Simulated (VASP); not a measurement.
# RuWO4 (P1) in VASP: relaxation of cell and atoms with PBE

Aim: the relaxation of cell and atoms of RuWO4 with PBE.

All numbers are computed with VASP 6.6.1; they aren't measurements. Logs are shortened: lines on timing, memory, paths and dates and some standing lists are left out, and cuts for length are marked.

### Step 1. The cell of the first run

The typed cell holds 18 atoms: a = 5.614 Å, b = 5.613 Å, c = 7.369 Å, α = 68.65°, β = 68.64°, γ = 75.79°.

### Step 2. Relaxation of cell and atoms, PBE

File INCAR:

```
PREC = Accurate ; ENCUT = 600
EDIFF = 1E-6 ; ISMEAR = 0
SIGMA = 0.1 ; LREAL = Auto
LASPH = T ; NELM = 60
ALGO = Fast ; ISIF = 3
LWAVE = F ; LCHARG = F
GGA = PE ; IBRION = 2
NSW = 45 ; EDIFFG = -0.04
ISYM = 0
```

File KPOINTS:

```
Automatic mesh
0
Gamma
  4 4 3
```

File POSCAR:

```
RuWO4
1.0
    0.0336368079     -4.8427076947      2.8392359442
   -4.8421863414      0.0337056117      2.8393417962
   -4.8079294521     -4.8085884129     -2.8384936767
O Ru W
12 3 3
Direct
    0.2399555103      0.2400451266      0.4761350024
    0.5696948518      0.5697607046      0.1459863053
    0.9065166683      0.9065535832      0.8061410872
    0.0968990884      0.0965722001      0.1862945027
    0.4265329130      0.4261909984      0.8558413589
    0.7599449967      0.7596241938      0.5261375907
    0.6389844307      0.0275509964      0.1660897806
    0.9543187083      0.3745007845      0.8350680166
    0.2919961029      0.7120341572      0.4971752759
    0.0276649776      0.6388033671      0.1661183869
    0.3745353320      0.9540591026      0.8349661325
    0.7119964685      0.2918487309      0.4971273104
    0.3333691108      0.3332104089      0.1660443192
    0.6659551130      0.6658147328      0.8358232011
    0.0004035517      0.0003724030      0.4964087433
    0.3330716077      0.3328971309      0.6662294436
    0.6570050941      0.6568651542      0.3438353156
    0.0097194318      0.0095647373      0.9882293001
```

Potentials or basis: VASP PAW PBE potentials, release 64 (O, Ru_pv, W_sv).

Run with:

```bash
cat potpaw_PBE.64/O/POTCAR potpaw_PBE.64/Ru_pv/POTCAR potpaw_PBE.64/W_sv/POTCAR > POTCAR
mpirun -np 1 vasp_std > vasp.out
```

OUTCAR:

```text
PREC = Accurate
   ENCUT = 600
   EDIFF = 1E-6
   ISMEAR = 0
   LREAL = Auto
   LASPH = T
   NELM = 60
   ISIF = 3
   GGA = PE
   IBRION = 2
   NSW = 45
   EDIFFG = -0.04
   ISYM = 0

 ion  position               nearest neighbor table
   1  0.240  0.240  0.476-  16 1.93  13 2.04  15 2.06
   2  0.570  0.570  0.146-  17 1.94  13 2.03  14 2.04
   3  0.907  0.907  0.806-  18 1.94  15 2.04  14 2.04
   4  0.097  0.097  0.186-  18 1.94  13 2.03  15 2.04
   5  0.427  0.426  0.856-  16 1.92  13 2.04  14 2.06
   6  0.760  0.760  0.526-  17 1.94  14 2.04  15 2.04
   7  0.639  0.028  0.166-  17 2.02  18 2.02  13 2.11
   8  0.954  0.375  0.835-  18 1.96  14 2.00  16 2.04
   9  0.292  0.712  0.497-  17 1.96  15 2.00  16 2.04
  10  0.028  0.639  0.166-  17 2.02  18 2.02  13 2.11
  11  0.375  0.954  0.835-  18 1.96  14 2.00  16 2.04
  12  0.712  0.292  0.497-  17 1.96  15 2.00  16 2.04
  13  0.333  0.333  0.166-   2 2.03   4 2.03   1 2.04   5 2.04   7 2.11  10 2.11  14 2.83  15 2.83
[... 5 lines left out ...]
  16  0.333  0.333  0.666-   5 1.92   1 1.93   8 2.04  11 2.04  12 2.04   9 2.04  18 2.75  17 2.75

  17  0.657  0.657  0.344-   2 1.94   6 1.94  12 1.96   9 1.96  10 2.02   7 2.02  16 2.75  18 3.01

  18  0.010  0.010  0.988-   4 1.94   3 1.94  11 1.96   8 1.96   7 2.02  10 2.02  16 2.75  17 3.01

IMPORTANT INFORMATION: All symmetrisations will be switched off!
NOSYMM: (Re-)initialisation of all symmetry stuff for point group C_1.

----------------------------------------------------------------------------------------

                                     Primitive cell

  volume of cell :     199.6953

  direct lattice vectors                    reciprocal lattice vectors
     0.033636808 -4.842707695  2.839235944     0.067891185 -0.137188334  0.117409529
    -4.842186341  0.033705612  2.839341796    -0.137202565  0.067880245  0.117404558
    -4.807929452 -4.808588413 -2.838493677    -0.069334622 -0.069323682 -0.117419665

  length of vectors
     5.613751865  5.613356079  7.368565294     0.192911507  0.192914752  0.152972025

  position of ions in fractional coordinates (direct lattice)
     0.239955510  0.240045127  0.476135002
     0.569694852  0.569760705  0.145986305
     0.906516668  0.906553583  0.806141087
     0.096899088  0.096572200  0.186294503
     0.426532913  0.426190998  0.855841359
     0.759944997  0.759624194  0.526137591
[... 10 lines left out ...]
     0.657005094  0.656865154  0.343835316
     0.009719432  0.009564737  0.988229300

  ion indices of the primitive-cell ions
   primitive index   ion index
                 1           1
                 2           2
                 3           3
                 4           4
                 5           5
                 6           6
[... 10 lines left out ...]
                17          17
                18          18

----------------------------------------------------------------------------------------

 KPOINTS: Automatic mesh

Automatic generation of k-mesh.
 Grid dimensions read from file:
 generate k-points for:    4    4    3

 Generating k-lattice:

  Cartesian coordinates                     Fractional coordinates (reciprocal lattice)
     0.016972796 -0.034297084  0.029352382     0.250000000  0.000000000 -0.000000000
    -0.034300641  0.016970061  0.029351139     0.000000000  0.250000000 -0.000000000
    -0.023111541 -0.023107894 -0.039139888     0.000000000  0.000000000  0.333333333

  Length of vectors
     0.048227877  0.048228688  0.050990675

  Shift w.r.t. Gamma in fractional coordinates (k-lattice)
     0.000000000  0.000000000  0.000000000

 Subroutine IBZKPT returns following result:
 ===========================================

 Found     26 irreducible k-points:

 Following reciprocal coordinates:
            Coordinates               Weight
  0.000000  0.000000  0.000000      1.000000
  0.250000  0.000000  0.000000      2.000000
  0.500000  0.000000  0.000000      1.000000
  0.000000  0.250000 -0.000000      2.000000
  0.250000  0.250000  0.000000      2.000000
  0.500000  0.250000  0.000000      2.000000
[... 16 lines left out ...]
  0.000000 -0.250000  0.333333      2.000000
  0.250000 -0.250000  0.333333      2.000000
 [... further k-points ...]
   k-points           NKPTS =     26   k-points in BZ     NKDIM =     26   number of bands    NBANDS=     93
   number of dos      NEDOS =    301   number of ions     NIONS =     18
   total plane-waves  NPLWV = 138240
   dimension x,y,z NGX =    48 NGY =   48 NGZ =   60
   dimension x,y,z NGXF=    96 NGYF=   96 NGZF=  120
   ions per type =              12   3   3
   NGX,Y,Z   is equivalent  to a cutoff of  14.21, 14.22, 13.54 a.u.
   NGXF,Y,Z  is equivalent  to a cutoff of  28.43, 28.43, 27.07 a.u.
 SYSTEM =  unknown system
   PREC   = accura    normal or accurate (medium, high low for compatibility)
   ISTART =      0    job   : 0-new  1-cont  2-samecut
   ICHARG =      2    charge: 1-file 2-atom 10-const
   ISPIN  =      1    spin polarized calculation?
   LNONCOLLINEAR =      F non collinear calculations
   LSORBIT =      F    spin-orbit coupling
   LASPH  =      T    aspherical Exc in radial PAW
   ENCUT  =  600.0 eV  44.10 Ry    6.64 a.u.  11.21 11.21 14.72*2*pi/ulx,y,z
   NELM   =     60;   NELMIN=  2; NELMDL= -5     # of ELM steps
   EDIFF  = 0.1E-05   stopping-criterion for ELM
   LREAL  =      T    real-space projection
   EDIFFG = -.4E-01   stopping-criterion for IOM
   NSW    =     45    number of steps for IOM
   IBRION =      2    ionic relax: 0-MD 1-quasi-New 2-CG
   NFREE  =      1    steps in history (QN), initial steepest desc. (CG)
   ISIF   =      3    stress and relaxation
   ISYM   =      0    0-nonsym 1-usesym 2-fastsym
   POTIM  = 0.5000    time-step for ionic-motion
   TEBEG  =    0.0;   TEEND  =   0.0 temperature during run
   PSTRESS=    0.0 pullay stress
   NELECT =     156.0000    total number of electrons
   NUPDOWN=      -1.0000    fix difference up-down
   EMIN   =  10.00;   EMAX   =-10.00  energy-range for DOS
   EFERMI =   0.00;   METHOD = LEGACY
   ISMEAR =     0;   SIGMA  =   0.10  broadening in eV -4-tet -1-fermi 0-gaus
   EFERMI_NEDOS =   21; number of points for ismear=-14 and -15
   IALGO  =     68    algorithm
   IMIX   =      4    mixing-type and parameters
     AMIX     =   0.40;   BMIX     =  1.00
     AMIX_MAG =   1.60;   BMIX_MAG =  1.00
  volume/ion in A,a.u.               =      11.09        74.87
  Fermi-wavevector in a.u.,A,eV,Ry     =   1.507742  2.849219 30.929936  2.273286
  Thomas-Fermi vector in A             =   2.618288
   LORBIT       =      0    0 simple, 1 ext, 2 COOP (PROOUT), +10 PAW based schemes
   GGA     = PE    functional components
   LHFCALC =     F    Hartree Fock is set to
   AEXX    =    0.0000 exact exchange contribution
   IVDW    =     0    specifies the selected vdW correction
   LEPSILON=     F    determine dielectric tensor
   LRPA    =     F    only Hartree local field effects (RPA)
 conjugate gradient relaxation of ions
 non-spin polarized calculation
 RMM-DIIS sequential band-by-band and
 Gauss-broadening in eV      SIGMA  =   0.10
  energy-cutoff  :      600.00
  volume of cell :      199.70
 maximum number of plane-waves:      6679
 NGX is ok and might be reduce to    48

--------------------------------------- Ionic step        1  -------------------------------------------

 number of electron     156.0000012 magnetization

 Free energy of the ion-electron system (eV)
  ---------------------------------------------------
  ext. energy  EPLUGINS =         0.00000000
  ---------------------------------------------------
  free energy    TOTEN  =      -153.36939546 eV

  energy without entropy =     -153.33129821  energy(sigma->0) =     -153.35034684

------------------------ aborting loop because EDIFF is reached ----------------------------------------

  FORCE on cell =-STRESS in cart. coord.  units (eV):
  Direction    XX          YY          ZZ          XY          YZ          ZX
  --------------------------------------------------------------------------------------
  -------------------------------------------------------------------------------------
  Total        0.7037276      0.6937661      2.4980665      0.3736493     -0.0091378      0.0209653
  in kB        5.6460829      5.5661610     20.0422584      2.9978292     -0.0733133      0.1682073
  external PRESSURE =      10.4181674 kB  Pullay stress =       0.0000000 kB
[... 245 lines left out ...]
  energy  without entropy=     -153.3407460047  energy(sigma->0) =     -153.35978934

--------------------------------------- Ionic step        6  -------------------------------------------

 number of electron     156.0000010 magnetization

 Free energy of the ion-electron system (eV)
  ---------------------------------------------------
  ext. energy  EPLUGINS =         0.00000000
  ---------------------------------------------------
  free energy    TOTEN  =      -153.37942885 eV

  energy without entropy =     -153.34113486  energy(sigma->0) =     -153.36028186

 E-fermi :   6.9321     XC(G=0): -11.7558

 val. band max:        6.9281334232   @ k =   0.5000   0.5000   0.3333
 cond. band min:       6.9343311652   @ k =   0.2500   0.2500   0.0000
 fundamental gap:      0.0061977421
 Fermi energy:         6.9321326038

 k-point     1 :       0.0000    0.0000    0.0000
  band No.  band energies     occupation
      1     -69.0486      2.00000
      2     -69.0376      2.00000
      3     -68.6878      2.00000
      4     -36.6632      2.00000
      5     -36.6318      2.00000
      6     -36.5869      2.00000
[... 2221 lines left out ...]
     89       9.4070      0.00000
     90       9.6523      0.00000

 [... further k-points ...]

 [bands above 90 left out]

------------------------ aborting loop because EDIFF is reached ----------------------------------------

  FORCE on cell =-STRESS in cart. coord.  units (eV):
  Direction    XX          YY          ZZ          XY          YZ          ZX
  --------------------------------------------------------------------------------------
  -------------------------------------------------------------------------------------
  Total        0.0525945      0.0575992      0.1161920     -0.0637848     -0.0106915     -0.0120433
  in kB        0.4206859      0.4607167      0.9293808     -0.5101933     -0.0855181     -0.0963301
  external PRESSURE =       0.6035945 kB  Pullay stress =       0.0000000 kB
[... 33 lines left out ...]
  FREE ENERGIE OF THE ION-ELECTRON SYSTEM (eV)
  ---------------------------------------------------
  free  energy   TOTEN  =      -153.3794288461 eV

  energy  without entropy=     -153.3411348642  energy(sigma->0) =     -153.36028186

 reached required accuracy - stopping structural energy minimisation
```

It took 43 min on 1 thread of Oxide Virtual Turin-like, shared host; peak memory 0.56 GiB.

Results:

* Free energy: -153.3794 eV
* Relaxed volume: 11.13 Å³/atom
* Relaxed cell: a = 5.617 Å, b = 5.617 Å, c = 7.371 Å, α = 68.81°, β = 68.80°, γ = 75.60°
* Space group after relaxing (to 0.1 Å): C2/m (No. 12)
* Energy gained by relaxing: 0.6 meV/atom
* Ionic steps: 6
* Pressure after relaxing: 0.1 GPa
* Largest force after relaxing: 0.030 eV/Å
* Band gap on the k mesh: zero (bands 78 and 79 overlap by 0.32 eV)

Forces on the atoms (eV/Å):
```
O   -0.002 -0.004 -0.005
O   -0.003 -0.003 -0.008
O    0.001  0.000  0.001
O    0.004  0.004  0.008
O    0.000  0.002  0.004
O    0.000  0.000  0.000
O    0.008 -0.008  0.000
O    0.007 -0.015  0.002
O    0.018 -0.011 -0.002
O   -0.007  0.008  0.001
O   -0.017  0.007  0.002
O   -0.011  0.017 -0.002
Ru  -0.001 -0.001  0.000
Ru   0.007  0.005 -0.001
Ru  -0.005 -0.003  0.002
W    0.001  0.000  0.003
W   -0.001 -0.003 -0.030
W    0.004  0.005  0.024
```

Stress tensor (GPa, compression positive):
```
 0.04 -0.05 -0.01
-0.05  0.05 -0.01
-0.01 -0.01  0.09
```

Step by step:
```
step  energy change (eV)  largest force (eV/Å)  pressure (GPa)  volume (Å³)
   1              0.0000                0.2011            1.04       199.70
   2              0.0040                0.2439           -2.19       201.79
   3             -0.0068                0.0856           -0.40       200.62
   4             -0.0094                0.0815            0.09       200.23
   5             -0.0094                0.0810            0.08       200.22
   6             -0.0100                0.0299            0.06       200.31
```

Final structure:
```cif
data_structure
_symmetry_space_group_name_H-M 'P 1'
_symmetry_Int_Tables_number 1
_cell_length_a 5.6175
_cell_length_b 5.6170
_cell_length_c 7.3708
_cell_angle_alpha 68.807
_cell_angle_beta 68.804
_cell_angle_gamma 75.603
_cell_volume 200.31
loop_
_atom_site_label
_atom_site_type_symbol
_atom_site_fract_x
_atom_site_fract_y
_atom_site_fract_z
_atom_site_occupancy
O1 O 0.23968 0.23972 0.47615 1
O2 O 0.56923 0.56924 0.14558 1
O3 O 0.90605 0.90607 0.80618 1
O4 O 0.09738 0.09711 0.18654 1
O5 O 0.42680 0.42651 0.85593 1
O6 O 0.76040 0.76013 0.52610 1
O7 O 0.63979 0.02664 0.16617 1
O8 O 0.95316 0.37503 0.83537 1
O9 O 0.29150 0.71320 0.49687 1
O10 O 0.02673 0.63962 0.16612 1
O11 O 0.37510 0.95295 0.83525 1
O12 O 0.71326 0.29131 0.49677 1
Ru1 Ru 0.33333 0.33323 0.16608 1
Ru2 Ru 0.66632 0.66621 0.83585 1
Ru3 Ru 0.00013 0.99998 0.49635 1
W1 W 0.33311 0.33299 0.66621 1
W2 W 0.65608 0.65597 0.34467 1
W3 W 0.01053 0.01038 0.98746 1
```

Caveat: spin-orbit coupling is left out, which moves the levels of the heavy elements.
